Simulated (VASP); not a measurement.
Input of a VASP 6.6.1 run:

The input INCAR:

```
SYSTEM = KAl3Pb2
PREC     = Accurate       ! precision mode
ENCUT    = 500            ! plane-wave cutoff, eV
EDIFF    = 1E-6           ! SCF threshold, eV
ISMEAR   = 0              ! smearing method
SIGMA    = 0.2            ! smearing width, eV
LREAL    = .FALSE.        ! projectors in reciprocal space
LASPH    = .TRUE.         ! aspherical terms in the spheres
NELM     = 120            ! most SCF steps
ALGO     = Normal         ! electronic algorithm
ISIF     = 2              ! what is computed and relaxed
LWAVE    = .FALSE.        ! write WAVECAR
LCHARG   = .FALSE.        ! write CHGCAR
GGA      = PE             ! functional
NBANDS   = 32             ! bands
GGA_COMPAT= .FALSE.
```

The input KPOINTS:

```
regular mesh
0
G
  3 3 3
  0 0 0
```

Contents of POSCAR:

```
KAl3Pb2
1.0
    3.1192159443      1.8008801651      6.0683322859
   -3.1192159443      1.8008801651      6.0683322859
    0.0000000000     -3.6017603302      6.0683322859
K Al Pb
1 3 2
Direct
    0.0000000000      0.0000000000      0.0000000000
    0.5003447616      0.4996552384      0.0000000000
    0.0000000000      0.5003447616      0.4996552384
    0.4996552384      0.0000000000      0.5003447616
    0.7913900889      0.7913900889      0.7913900889
    0.2086099111      0.2086099111      0.2086099111
```

Potentials or basis: VASP PAW PBE potentials, release 64 (K_sv, Al, Pb_d).

Run with:

```bash
$ cat potpaw_PBE.64/K_sv/POTCAR potpaw_PBE.64/Al/POTCAR potpaw_PBE.64/Pb_d/POTCAR > POTCAR
$ mpirun -np 1 vasp_std > vasp.out
```

Task: What does it give for the pressure?

Result: 0.1 GPa.

Task: Predict the largest force.

Result: 0.018 eV/Å.

Stress tensor (GPa, compression positive):
```
0.07 0.00 0.00
0.00 0.07 0.00
0.00 0.00 0.24
```

Caveat: the k points lie up to 0.40 Å⁻¹ apart.

Timing: the PBE single point behind this (6 atoms in its input) took 2.6 min of wall time on one MPI rank of Intel Xeon 8481C. The host was shared, so the time is rough.
